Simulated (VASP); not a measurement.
# BaTiO3 (P4mm) in VASP: single point with PBE

Aim: the single point of BaTiO3 with PBE.

Program: VASP 6.6.1. These are calculated values, not measurements. Logs are shortened: lines on timing, memory, paths and dates and some standing lists are left out, and cuts for length are marked.

## 1. The cell of the first run

Symmetry: P4mm, No. 99, tetragonal system. Conventional cell: a = 3.985 Å, b = 3.985 Å, c = 4.202 Å, α = 90.00°, β = 90.00°, γ = 90.00°. Ba (site symmetry 4mm) has 12 O at 2.80 to 2.99 Å and 8 Ti at 3.47 to 3.56 Å within 3.7 Å. Within 2.4 Å of Ti (site symmetry 4mm) lie 6 O at 1.81 to 2.39 Å. O (site symmetry 4mm) has 2 Ti at 1.81 to 2.39 Å within 2.4 Å. O (site symmetry 2mm) has 2 Ti at 2.00 Å and 4 Ba at 2.80 to 2.99 Å and 8 O at 2.82 to 2.96 Å within 3.0 Å.

## 2. Single point, PBE

File INCAR:

```
ALGO     = Normal         # electronic algorithm
EDIFF    = 1E-6           # SCF threshold, eV
ENCUT    = 600            # plane-wave cutoff, eV
GGA      = PE             # functional
GGA_COMPAT= False        
ISIF     = 2              # what is computed and relaxed
ISMEAR   = 0              # smearing method
LASPH    = True           # aspherical terms in the spheres
LCHARG   = False          # write CHGCAR
LREAL    = False          # projectors in reciprocal space
LWAVE    = False          # write WAVECAR
NBANDS   = 28             # bands
NELM     = 120            # most SCF steps
PREC     = Accurate       # precision mode
SIGMA    = 0.02           # smearing width, eV
```

File KPOINTS:

```
k-points
0
Gamma
  10 10 10
```

File POSCAR:

```
BaTiO3
1.0
    3.9853336800      0.0000000000      0.0000000000
    0.0000000000      3.9853336800      0.0000000000
    0.0000000000      0.0000000000      4.2018735960
Ba Ti O
1 1 3
Direct
    0.0000000000      0.0000000000     -0.0106836943
    0.5000000000      0.5000000000      0.4720721107
    0.5000000000      0.5000000000      0.0408554241
    0.5000000000      0.0000000000      0.5203780797
    0.0000000000      0.5000000000      0.5203780797
```

Potentials or basis: VASP PAW PBE potentials, release 64 (Ba_sv, Ti_sv, O).

On the command line:

```console
cat potpaw_PBE.64/Ba_sv/POTCAR potpaw_PBE.64/Ti_sv/POTCAR potpaw_PBE.64/O/POTCAR > POTCAR
mpirun -np 1 vasp_std > vasp.out
```

OUTCAR:

```text
EDIFF = 1E-6
   ENCUT = 600
   GGA = PE
   ISIF = 2
   ISMEAR = 0
   LASPH = True
   LREAL = False
   NELM = 120
   PREC = Accurate

 ion  position               nearest neighbor table
   1  0.000  0.000  0.989-   4 2.80   5 2.80   5 2.80   4 2.80   3 2.83   3 2.83   3 2.83   3 2.83
                             4 2.99   5 2.99   5 2.99   4 2.99   2 3.47   2 3.47   2 3.47   2 3.47
   2  0.500  0.500  0.472-   3 1.81   4 2.00   5 2.00   4 2.00   5 2.00   3 2.39   1 3.47   1 3.47
                             1 3.47   1 3.47   1 3.56   1 3.56   1 3.56   1 3.56
   3  0.500  0.500  0.041-   2 1.81   2 2.39   1 2.83   1 2.83   1 2.83   1 2.83
   4  0.500  0.000  0.520-   2 2.00   2 2.00   1 2.80   1 2.80   1 2.99   1 2.99
   5  0.000  0.500  0.520-   2 2.00   2 2.00   1 2.80   1 2.80   1 2.99   1 2.99

  LATTYP: Found a simple tetragonal cell.
 ALAT       =     3.9853336800
 C/A-ratio  =     1.0543341997

  Lattice vectors:

 A1 = (   3.9853336800,   0.0000000000,   0.0000000000)
 A2 = (   0.0000000000,   3.9853336800,   0.0000000000)
 A3 = (   0.0000000000,   0.0000000000,   4.2018735960)

Analysis of symmetry for initial positions (statically):
=====================================================================
 Subroutine PRICEL returns:
 Original cell was already a primitive cell.

 Routine SETGRP: Setting up the symmetry group for a
 simple tetragonal supercell.

 Subroutine GETGRP returns: Found  8 space group operations
 (whereof  8 operations were pure point group operations)
 out of a pool of 16 trial point group operations.

The static configuration has the point symmetry C_4v.

Analysis of symmetry for dynamics (positions and initial velocities):
=====================================================================
 Subroutine PRICEL returns:
 Original cell was already a primitive cell.

 Routine SETGRP: Setting up the symmetry group for a
 simple tetragonal supercell.

 Subroutine GETGRP returns: Found  8 space group operations
 (whereof  8 operations were pure point group operations)
 out of a pool of 16 trial point group operations.

The dynamic configuration has the point symmetry C_4v.

 Subroutine INISYM returns: Found  8 space group operations
 (whereof  8 operations are pure point group operations),
 and found     1 'primitive' translations

----------------------------------------------------------------------------------------

                                     Primitive cell

  volume of cell :      66.7379

  direct lattice vectors                    reciprocal lattice vectors
     3.985333680  0.000000000  0.000000000     0.250920018  0.000000000  0.000000000
     0.000000000  3.985333680  0.000000000     0.000000000  0.250920018  0.000000000
     0.000000000  0.000000000  4.201873596     0.000000000  0.000000000  0.237989073

  length of vectors
     3.985333680  3.985333680  4.201873596     0.250920018  0.250920018  0.237989073

  position of ions in fractional coordinates (direct lattice)
     0.000000000  0.000000000  0.989316306
     0.500000000  0.500000000  0.472072111
     0.500000000  0.500000000  0.040855424
     0.500000000  0.000000000  0.520378080
     0.000000000  0.500000000  0.520378080

  ion indices of the primitive-cell ions
   primitive index   ion index
                 1           1
                 2           2
                 3           3
                 4           4
                 5           5

----------------------------------------------------------------------------------------

 KPOINTS: k-points

Automatic generation of k-mesh.
 Grid dimensions read from file:
 generate k-points for:   10   10   10

 Generating k-lattice:

  Cartesian coordinates                     Fractional coordinates (reciprocal lattice)
     0.025092002  0.000000000  0.000000000     0.100000000  0.000000000  0.000000000
     0.000000000  0.025092002  0.000000000     0.000000000  0.100000000  0.000000000
     0.000000000  0.000000000  0.023798907     0.000000000  0.000000000  0.100000000

  Length of vectors
     0.025092002  0.025092002  0.023798907

  Shift w.r.t. Gamma in fractional coordinates (k-lattice)
     0.000000000  0.000000000  0.000000000

 Subroutine IBZKPT returns following result:
 ===========================================

 Found    126 irreducible k-points:

 Following reciprocal coordinates:
            Coordinates               Weight
  0.000000  0.000000  0.000000      1.000000
  0.100000  0.000000  0.000000      4.000000
  0.200000  0.000000  0.000000      4.000000
  0.300000  0.000000  0.000000      4.000000
  0.400000  0.000000  0.000000      4.000000
  0.500000  0.000000  0.000000      2.000000
[... 16 lines left out ...]
  0.100000  0.000000  0.100000      8.000000
  0.200000  0.000000  0.100000      8.000000
 [... further k-points ...]
   k-points           NKPTS =    126   k-points in BZ     NKDIM =    126   number of bands    NBANDS=     28
   number of dos      NEDOS =    301   number of ions     NIONS =      5
   total plane-waves  NPLWV =  36864
   dimension x,y,z NGX =    32 NGY =   32 NGZ =   36
   dimension x,y,z NGXF=    64 NGYF=   64 NGZF=   72
   ions per type =               1   1   3
   NGX,Y,Z   is equivalent  to a cutoff of  13.35, 13.35, 14.24 a.u.
   NGXF,Y,Z  is equivalent  to a cutoff of  26.70, 26.70, 28.49 a.u.
 SYSTEM =  unknown system
   PREC   = accura    normal or accurate (medium, high low for compatibility)
   ISTART =      0    job   : 0-new  1-cont  2-samecut
   ICHARG =      2    charge: 1-file 2-atom 10-const
   ISPIN  =      1    spin polarized calculation?
   LNONCOLLINEAR =      F non collinear calculations
   LSORBIT =      F    spin-orbit coupling
   LASPH  =      T    aspherical Exc in radial PAW
   ENCUT  =  600.0 eV  44.10 Ry    6.64 a.u.   7.96  7.96  8.39*2*pi/ulx,y,z
   NELM   =    120;   NELMIN=  2; NELMDL= -5     # of ELM steps
   EDIFF  = 0.1E-05   stopping-criterion for ELM
   LREAL  =      F    real-space projection
   EDIFFG = 0.1E-04   stopping-criterion for IOM
   NSW    =      0    number of steps for IOM
   IBRION =     -1    ionic relax: 0-MD 1-quasi-New 2-CG
   NFREE  =      0    steps in history (QN), initial steepest desc. (CG)
   ISIF   =      2    stress and relaxation
   ISYM   =      2    0-nonsym 1-usesym 2-fastsym
   POTIM  = 0.5000    time-step for ionic-motion
   TEBEG  =    0.0;   TEEND  =   0.0 temperature during run
   PSTRESS=    0.0 pullay stress
   NELECT =      40.0000    total number of electrons
   NUPDOWN=      -1.0000    fix difference up-down
   EMIN   =  10.00;   EMAX   =-10.00  energy-range for DOS
   EFERMI =   0.00;   METHOD = LEGACY
   ISMEAR =     0;   SIGMA  =   0.02  broadening in eV -4-tet -1-fermi 0-gaus
   EFERMI_NEDOS =   21; number of points for ismear=-14 and -15
   IALGO  =     38    algorithm
   IMIX   =      4    mixing-type and parameters
     AMIX     =   0.40;   BMIX     =  1.00
     AMIX_MAG =   1.60;   BMIX_MAG =  1.00
  volume/ion in A,a.u.               =      13.35        90.07
  Fermi-wavevector in a.u.,A,eV,Ry     =   1.380291  2.608372 25.921870  1.905204
  Thomas-Fermi vector in A             =   2.505182
   LORBIT       =      0    0 simple, 1 ext, 2 COOP (PROOUT), +10 PAW based schemes
   GGA     = PE    functional components
   LHFCALC =     F    Hartree Fock is set to
   AEXX    =    0.0000 exact exchange contribution
   IVDW    =     0    specifies the selected vdW correction
   LEPSILON=     F    determine dielectric tensor
   LRPA    =     F    only Hartree local field effects (RPA)
 non-spin polarized calculation
 Gauss-broadening in eV      SIGMA  =   0.02
  energy-cutoff  :      600.00
  volume of cell :       66.74
 maximum number of plane-waves:      2268
 NGX is ok and might be reduce to    32

 number of electron      39.9999988 magnetization

 Free energy of the ion-electron system (eV)
  ---------------------------------------------------
  ext. energy  EPLUGINS =         0.00000000
  ---------------------------------------------------
  free energy    TOTEN  =       -40.04730232 eV

  energy without entropy =      -40.04730232  energy(sigma->0) =      -40.04730232

 E-fermi :   3.8363     XC(G=0): -11.0226

 val. band max:        3.7452032952   @ k =   0.5000   0.5000   0.5000
 cond. band min:       5.5336922998   @ k =   0.0000   0.0000   0.0000
 fundamental gap:      1.7884890046
 Fermi energy:         3.8362632356

 k-point     1 :       0.0000    0.0000    0.0000
  band No.  band energies     occupation
      1     -52.9069      2.00000
      2     -29.2437      2.00000
      3     -29.1044      2.00000
      4     -29.1044      2.00000
      5     -21.4450      2.00000
      6     -13.2716      2.00000
[... 20 lines left out ...]
     27       8.8216      0.00000
     28      10.4013      0.00000

 k-point     2 :       0.1000    0.0000    0.0000
  band No.  band energies     occupation
      1     -52.9069      2.00000
      2     -29.2435      2.00000
      3     -29.1096      2.00000
      4     -29.1042      2.00000
      5     -21.4348      2.00000
      6     -13.2731      2.00000
[... 20 lines left out ...]
     27       9.0099      0.00000
     28      10.6444      0.00000

 k-point     3 :       0.2000    0.0000    0.0000
  band No.  band energies     occupation
      1     -52.9066      2.00000
      2     -29.2430      2.00000
      3     -29.1230      2.00000
      4     -29.1037      2.00000
      5     -21.4078      2.00000
      6     -13.2986      2.00000
[... 20 lines left out ...]
     27       9.5029      0.00000
     28      11.3118      0.00000

 k-point     4 :       0.3000    0.0000    0.0000
  band No.  band energies     occupation
      1     -52.9063      2.00000
      2     -29.2423      2.00000
      3     -29.1394      2.00000
      4     -29.1031      2.00000
      5     -21.3739      2.00000
      6     -13.3629      2.00000
[... 578 lines left out ...]
     27       8.9730      0.00000
     28      10.6205      0.00000

 k-point    23 :       0.1000    0.0000    0.1000
  band No.  band energies     occupation
      1     -52.9068      2.00000
      2     -29.2463      2.00000
      3     -29.1094      2.00000
      4     -29.1041      2.00000
      5     -21.4281      2.00000
      6     -13.2688      2.00000
[... 20 lines left out ...]
     27       9.1593      0.00000
     28      10.8121      0.00000

 k-point    24 :       0.2000    0.0000    0.1000
  band No.  band energies     occupation
      1     -52.9065      2.00000
      2     -29.2457      2.00000
      3     -29.1228      2.00000
      4     -29.1036      2.00000
      5     -21.4018      2.00000
      6     -13.2821      2.00000
[... 20 lines left out ...]
     27       9.6483      0.00000
     28      11.3413      0.00000

 [... further k-points ...]

------------------------ aborting loop because EDIFF is reached ----------------------------------------

  FORCE on cell =-STRESS in cart. coord.  units (eV):
  Direction    XX          YY          ZZ          XY          YZ          ZX
  --------------------------------------------------------------------------------------
  -------------------------------------------------------------------------------------
  Total        0.5857684      0.5857684      0.6019982      0.0000000      0.0000000      0.0000000
  in kB       14.0625533     14.0625533     14.4521806      0.0000000      0.0000000      0.0000000
  external PRESSURE =      14.1924291 kB  Pullay stress =       0.0000000 kB

 VOLUME and BASIS-vectors are now :
 -----------------------------------------------------------------------------
  energy-cutoff  :      600.00
  volume of cell :       66.74
      direct lattice vectors                 reciprocal lattice vectors
     3.985333680  0.000000000  0.000000000     0.250920018  0.000000000  0.000000000
     0.000000000  3.985333680  0.000000000     0.000000000  0.250920018  0.000000000
     0.000000000  0.000000000  4.201873596     0.000000000  0.000000000  0.237989073

 POSITION                                       TOTAL-FORCE (eV/Angst)
 -----------------------------------------------------------------------------------
      0.00000      0.00000      4.15698        -0.000000     -0.000000      0.048081
      1.99267      1.99267      1.98359         0.000000      0.000000      0.080377
      1.99267      1.99267      0.17167         0.000000     -0.000000     -0.078367
      1.99267      0.00000      2.18656        -0.000000     -0.000000     -0.025046
      0.00000      1.99267      2.18656         0.000000     -0.000000     -0.025046
 -----------------------------------------------------------------------------------
    total drift:                                0.000000     -0.000000     -0.000335

  FREE ENERGIE OF THE ION-ELECTRON SYSTEM (eV)
  ---------------------------------------------------
  free  energy   TOTEN  =       -40.0473023211 eV

  energy  without entropy=      -40.0473023211  energy(sigma->0) =      -40.04730232
```

Wall time 3.1 min (1 thread of Intel Xeon (Emerald Rapids), shared host); peak memory 0.4 GiB.

Results:

```yaml
Free_energy: -40.0473 eV
Pressure: 1.4 GPa
Largest_force: 0.080 eV/Å
Band_gap_on_the_k_mesh: 1.79 eV (least direct gap 2.36 eV)
```

Forces on the atoms (eV/Å):
```
Ba   0.000  0.000  0.048
Ti   0.000  0.000  0.080
O    0.000  0.000 -0.078
O    0.000  0.000 -0.025
O    0.000  0.000 -0.025
```

Levels at points of the mesh, in eV from the valence-band top:
```tsv
k point	band 18	band 19	band 20	band 21	band 22	band 23
(0.00, 0.00, 0.00)	-0.94	-0.57	-0.57	1.79	2.44	2.44
(0.50, 0.00, 0.00)	-1.72	-1.59	-1.35	2.51	3.42	3.52
(0.50, 0.50, 0.00)	-1.17	-1.17	-0.06	3.56	3.56	3.90
(0.00, 0.00, 0.50)	-2.00	-0.74	-0.74	1.91	3.43	3.43
(0.50, 0.00, 0.50)	-1.18	-1.09	-0.53	3.44	3.47	3.70
(0.50, 0.50, 0.50)	-0.46	-0.46	0.00	3.94	3.94	4.06
```

Caveat: spin-orbit coupling is left out, which moves the levels of the heavy elements.
